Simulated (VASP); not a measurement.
# ScTe2 in VASP: a series of runs, part 2 of 2

VASP 6.6.1. Earlier steps stand in the parts before.

## Step 3: Single point, PBE (atoms moved at random and the cell strained at random)

INCAR

```
ALGO = Normal
EDIFF = 1E-6
ENCUT = 520
GGA = PE
ISIF = 2
ISMEAR = 0
LASPH = True
LCHARG = False
LREAL = False
LWAVE = False
NBANDS = 18
NELM = 60
PREC = Accurate
SIGMA = 0.05
```

KPOINTS

```
k-points
0
Gamma
  8 8 8
```

POSCAR

```
ScTe2
1.0
    0.0460389271      3.5615934678      3.5306624746
    3.5743403136      0.0025672543      3.5741341473
    3.5737898644      3.6045146912      0.0031177036
Sc Te
1 2
Direct
   -0.0007432639      0.0012344283      0.0040776565
    0.2532400419      0.2515507330      0.2391363151
    0.7475032220      0.7472148387      0.7567860285
```

Potentials or basis: VASP PAW PBE potentials, release 64 (Sc_sv, Te).

Started as:

```
cat potpaw_PBE.64/Sc_sv/POTCAR potpaw_PBE.64/Te/POTCAR > POTCAR
mpirun -np 1 vasp_std > vasp.out
```

OUTCAR:

```text
EDIFF = 1E-6
   ENCUT = 520
   GGA = PE
   ISIF = 2
   ISMEAR = 0
   LASPH = True
   LREAL = False
   NELM = 60
   PREC = Accurate

 ion  position               nearest neighbor table
   1  0.999  0.001  0.004-   2 3.03   3 3.04   2 3.06   3 3.08   2 3.09   3 3.11   3 3.11   2 3.16

   2  0.253  0.252  0.239-   1 3.03   1 3.06   1 3.09   1 3.16   3 3.50   3 3.52   3 3.54   3 3.59
                             3 3.60   3 3.63
   3  0.748  0.747  0.757-   1 3.04   1 3.08   1 3.11   1 3.11   2 3.50   2 3.52   2 3.54   2 3.59
                             2 3.60   2 3.63

  LATTYP: Found a triclinic cell.
 ALAT       =     8.7268125145
 B/A-ratio  =     0.5716900717
 C/A-ratio  =     0.5792189774
 COS(alpha) =     0.0000624294
 COS(beta)  =     0.2900795962
 COS(gamma) =     0.8645618413

  Lattice vectors:

 A1 = (  -7.1015408017,  -3.6474359146,   3.5244270674)
 A2 = (  -3.5277509373,  -0.0429212234,   3.5275447710)
 A3 = (  -3.5743403136,  -0.0025672543,  -3.5741341473)

Analysis of symmetry for initial positions (statically):
=====================================================================
 Subroutine PRICEL returns:
 Original cell was already a primitive cell.

 Routine SETGRP: Setting up the symmetry group for a
 triclinic supercell.

 Subroutine GETGRP returns: Found  1 space group operations
 (whereof  1 operations were pure point group operations)
 out of a pool of  2 trial point group operations.

The static configuration has the point symmetry C_1 .

Analysis of symmetry for dynamics (positions and initial velocities):
=====================================================================
 Subroutine PRICEL returns:
 Original cell was already a primitive cell.

 Routine SETGRP: Setting up the symmetry group for a
 triclinic supercell.

 Subroutine GETGRP returns: Found  1 space group operations
 (whereof  1 operations were pure point group operations)
 out of a pool of  2 trial point group operations.

The dynamic configuration has the point symmetry C_1 .

 Subroutine INISYM returns: Found  1 space group operations
 (whereof  1 operations are pure point group operations),
 and found     1 'primitive' translations

----------------------------------------------------------------------------------------

                                     Primitive cell

  volume of cell :      90.3160

  direct lattice vectors                    reciprocal lattice vectors
     0.046038927  3.561593468  3.530662475    -0.142643770  0.141304578  0.142550501
     3.574340314  0.002567254  3.574134147     0.140785956 -0.139706207  0.139094316
     3.573789864  3.604514691  0.003117704     0.140844948  0.137907386 -0.140952130

  length of vectors
     5.015241283  5.054735420  5.075875282     0.246241495  0.242251395  0.242328804

  position of ions in fractional coordinates (direct lattice)
     0.999256736  0.001234428  0.004077657
     0.253240042  0.251550733  0.239136315
     0.747503222  0.747214839  0.756786029

  ion indices of the primitive-cell ions
   primitive index   ion index
[... 22 lines left out ...]
  Shift w.r.t. Gamma in fractional coordinates (k-lattice)
     0.000000000  0.000000000  0.000000000

 Subroutine IBZKPT returns following result:
 ===========================================

 Found    260 irreducible k-points:

 Following reciprocal coordinates:
            Coordinates               Weight
  0.000000  0.000000  0.000000      1.000000
  0.125000 -0.000000 -0.000000      2.000000
  0.250000 -0.000000 -0.000000      2.000000
  0.375000  0.000000 -0.000000      2.000000
  0.500000 -0.000000 -0.000000      1.000000
  0.000000  0.125000 -0.000000      2.000000
[... 16 lines left out ...]
  0.125000  0.375000 -0.000000      2.000000
  0.250000  0.375000 -0.000000      2.000000
 [... further k-points ...]
   k-points           NKPTS =    260   k-points in BZ     NKDIM =    260   number of bands    NBANDS=     18
   number of dos      NEDOS =    301   number of ions     NIONS =      3
   total plane-waves  NPLWV =  64000
   dimension x,y,z NGX =    40 NGY =   40 NGZ =   40
   dimension x,y,z NGXF=    80 NGYF=   80 NGZF=   80
   ions per type =               1   2
   NGX,Y,Z   is equivalent  to a cutoff of  13.26, 13.16, 13.10 a.u.
   NGXF,Y,Z  is equivalent  to a cutoff of  26.52, 26.31, 26.20 a.u.
 SYSTEM =  unknown system
   PREC   = accura    normal or accurate (medium, high low for compatibility)
   ISTART =      0    job   : 0-new  1-cont  2-samecut
   ICHARG =      2    charge: 1-file 2-atom 10-const
   ISPIN  =      1    spin polarized calculation?
   LNONCOLLINEAR =      F non collinear calculations
   LSORBIT =      F    spin-orbit coupling
   LASPH  =      T    aspherical Exc in radial PAW
   ENCUT  =  520.0 eV  38.22 Ry    6.18 a.u.   9.33  9.40  9.44*2*pi/ulx,y,z
   NELM   =     60;   NELMIN=  2; NELMDL= -5     # of ELM steps
   EDIFF  = 0.1E-05   stopping-criterion for ELM
   LREAL  =      F    real-space projection
   EDIFFG = 0.1E-04   stopping-criterion for IOM
   NSW    =      0    number of steps for IOM
   IBRION =     -1    ionic relax: 0-MD 1-quasi-New 2-CG
   NFREE  =      0    steps in history (QN), initial steepest desc. (CG)
   ISIF   =      2    stress and relaxation
   ISYM   =      2    0-nonsym 1-usesym 2-fastsym
   POTIM  = 0.5000    time-step for ionic-motion
   TEBEG  =    0.0;   TEEND  =   0.0 temperature during run
   PSTRESS=    0.0 pullay stress
   NELECT =      23.0000    total number of electrons
   NUPDOWN=      -1.0000    fix difference up-down
   EMIN   =  10.00;   EMAX   =-10.00  energy-range for DOS
   EFERMI =   0.00;   METHOD = LEGACY
   ISMEAR =     0;   SIGMA  =   0.05  broadening in eV -4-tet -1-fermi 0-gaus
   EFERMI_NEDOS =   21; number of points for ismear=-14 and -15
   IALGO  =     38    algorithm
   IMIX   =      4    mixing-type and parameters
     AMIX     =   0.40;   BMIX     =  1.00
     AMIX_MAG =   1.60;   BMIX_MAG =  1.00
  volume/ion in A,a.u.               =      30.11       203.16
  Fermi-wavevector in a.u.,A,eV,Ry     =   1.037678  1.960927 14.650420  1.076776
  Thomas-Fermi vector in A             =   2.172127
   LORBIT       =      0    0 simple, 1 ext, 2 COOP (PROOUT), +10 PAW based schemes
   GGA     = PE    functional components
   LHFCALC =     F    Hartree Fock is set to
   AEXX    =    0.0000 exact exchange contribution
   IVDW    =     0    specifies the selected vdW correction
   LEPSILON=     F    determine dielectric tensor
   LRPA    =     F    only Hartree local field effects (RPA)
 non-spin polarized calculation
 Gauss-broadening in eV      SIGMA  =   0.05
  energy-cutoff  :      520.00
  volume of cell :       90.32
 maximum number of plane-waves:      2452
 NGX is ok and might be reduce to    40
   NGX = 19   NGY = 19   NGZ = 19

 number of electron      23.0000000 magnetization

 Free energy of the ion-electron system (eV)
  ---------------------------------------------------
  ext. energy  EPLUGINS =         0.00000000
  ---------------------------------------------------
  free energy    TOTEN  =       -14.85058752 eV

  energy without entropy =      -14.84842855  energy(sigma->0) =      -14.84950803

 E-fermi :   5.3397     XC(G=0):  -9.2689

 val. band max:        5.3393010838   @ k =   0.1250   0.1250  -0.0000
 cond. band min:       5.3420210134   @ k =  -0.1250   0.0000   0.1250
 fundamental gap:      0.0027199295
 Fermi energy:         5.3396932548

 k-point     1 :       0.0000    0.0000    0.0000
  band No.  band energies     occupation
      1     -44.6138      2.00000
      2     -23.2429      2.00000
      3     -23.2227      2.00000
      4     -23.2191      2.00000
      5      -6.8010      2.00000
      6      -3.7289      2.00000
[... 481 lines left out ...]
      5      -6.0328      2.00000
      6      -4.6543      2.00000
[... 10 lines left out ...]
     17       8.5210      0.00000
     18       9.3526      0.00000

 [... further k-points ...]

------------------------ aborting loop because EDIFF is reached ----------------------------------------

  FORCE on cell =-STRESS in cart. coord.  units (eV):
  Direction    XX          YY          ZZ          XY          YZ          ZX
  --------------------------------------------------------------------------------------
  -------------------------------------------------------------------------------------
  Total       -0.0270105      0.3417402     -0.0200816     -0.2885308      0.3347604      0.0367056
  in kB       -0.4791578      6.0623645     -0.3562416     -5.1184465      5.9385464      0.6511464
  external PRESSURE =       1.7423217 kB  Pullay stress =       0.0000000 kB

 VOLUME and BASIS-vectors are now :
 -----------------------------------------------------------------------------
  energy-cutoff  :      520.00
  volume of cell :       90.32
      direct lattice vectors                 reciprocal lattice vectors
     0.046038927  3.561593468  3.530662475    -0.142643770  0.141304578  0.142550501
     3.574340314  0.002567254  3.574134147     0.140785956 -0.139706207  0.139094316
     3.573789864  3.604514691  0.003117704     0.140844948  0.137907386 -0.140952130

 POSITION                                       TOTAL-FORCE (eV/Angst)
 -----------------------------------------------------------------------------------
      0.06499      3.57365      3.53246        -0.067414     -0.032877     -0.018270
      1.76541      1.76455      1.79393         0.193694      0.052664     -0.123249
      5.40981      5.39207      5.31219        -0.126280     -0.019787      0.141519
 -----------------------------------------------------------------------------------
    total drift:                               -0.000002      0.000003      0.000047

  FREE ENERGIE OF THE ION-ELECTRON SYSTEM (eV)
  ---------------------------------------------------
  free  energy   TOTEN  =       -14.8505875172 eV

  energy  without entropy=      -14.8484285479  energy(sigma->0) =      -14.84950803
```

OSZICAR:

```text
N       E                     dE             d eps       ncg     rms          rms(c)
DAV:   1     0.167424140574E+03    0.16742E+03   -0.93001E+03  9384   0.110E+03
DAV:   2    -0.542334976165E+00   -0.16797E+03   -0.16508E+03  9440   0.321E+02
DAV:   3    -0.157364950220E+02   -0.15194E+02   -0.14649E+02 13606   0.809E+01
DAV:   4    -0.163663135548E+02   -0.62982E+00   -0.62223E+00 14304   0.183E+01
DAV:   5    -0.163788633255E+02   -0.12550E-01   -0.12546E-01 14574   0.245E+00    0.884E+00
DAV:   6    -0.148561988920E+02    0.15227E+01   -0.61187E+00 13486   0.228E+01    0.427E+00
DAV:   7    -0.148543615077E+02    0.18374E-02   -0.31615E-01 14110   0.563E+00    0.255E+00
DAV:   8    -0.148554211820E+02   -0.10597E-02   -0.93892E-02 14366   0.290E+00    0.530E-01
DAV:   9    -0.148501179194E+02    0.53033E-02   -0.40355E-02 12676   0.195E+00    0.178E-01
DAV:  10    -0.148516473716E+02   -0.15295E-02   -0.10340E-02 12638   0.982E-01    0.225E-01
DAV:  11    -0.148505552032E+02    0.10922E-02   -0.51286E-03 12430   0.687E-01    0.181E-02
DAV:  12    -0.148505833620E+02   -0.28159E-04   -0.17615E-04 13240   0.869E-02    0.222E-02
DAV:  13    -0.148505916930E+02   -0.83310E-05   -0.60690E-05 13600   0.692E-02    0.123E-02
DAV:  14    -0.148505873342E+02    0.43588E-05   -0.23974E-05 12720   0.475E-02    0.221E-03
DAV:  15    -0.148505875172E+02   -0.18308E-06   -0.89913E-07  7258   0.915E-03
   1 F= -.14850588E+02 E0= -.14849508E+02  d E =-.215897E-02
```

stdout:

```text
POSCAR found type information on POSCAR ScTe
 POSCAR found :  2 types and       3 ions
 scaLAPACK will be used
 LDA part: xc-table for (Slater+PW92), standard interpolation
 POSCAR, INCAR and KPOINTS ok, starting setup
 FFT: planning ... GRIDC
 FFT: planning ... GRID_SOFT
 FFT: planning ... GRID
 WAVECAR not read
 entering main loop
```

Run time: 3.2 min. Hardware: 1 thread of Intel Xeon 6975P-C (Granite Rapids), shared host; peak memory 0.56 GiB.

What came out:

```
Free energy   : -14.8506 eV
Pressure      : 0.2 GPa
Largest force : 0.236 eV/Å
```

Forces in eV/Å, atoms in the order of the input:
```
Sc  -0.067 -0.033 -0.018
Te   0.194  0.053 -0.123
Te  -0.126 -0.020  0.142
```

Levels at points of the mesh, in eV from the Fermi level:
```tsv
k point	band 9	band 10	band 11	band 12	band 13	band 14	band 15	band 16
(0.00, 0.00, 0.00)	-3.35	0.02	0.19	0.20	1.10	1.14	3.33	3.38
(0.50, 0.00, 0.00)	-2.48	-2.15	-1.95	-1.86	1.33	1.37	2.20	3.30
(0.00, 0.50, 0.00)	-2.46	-2.10	-1.90	-1.80	1.33	1.35	2.11	3.33
(0.50, 0.50, 0.00)	-3.63	-0.43	-0.24	0.71	1.62	1.81	2.18	3.27
(0.00, 0.00, 0.50)	-2.36	-2.00	-1.87	-1.84	1.35	1.37	2.09	3.40
(0.50, 0.00, 0.50)	-3.63	-0.35	-0.29	0.70	1.63	1.72	2.17	3.34
(0.00, 0.50, 0.50)	-3.64	-0.44	-0.23	0.71	1.62	1.80	2.20	3.25
(0.50, 0.50, 0.50)	-2.45	-2.10	-1.90	-1.81	1.33	1.35	2.11	3.33
```

Caveat: the cell differs from its parent crystal (atoms moved at random and the cell strained at random); spin-orbit coupling is left out, which moves the levels of the heavy elements.
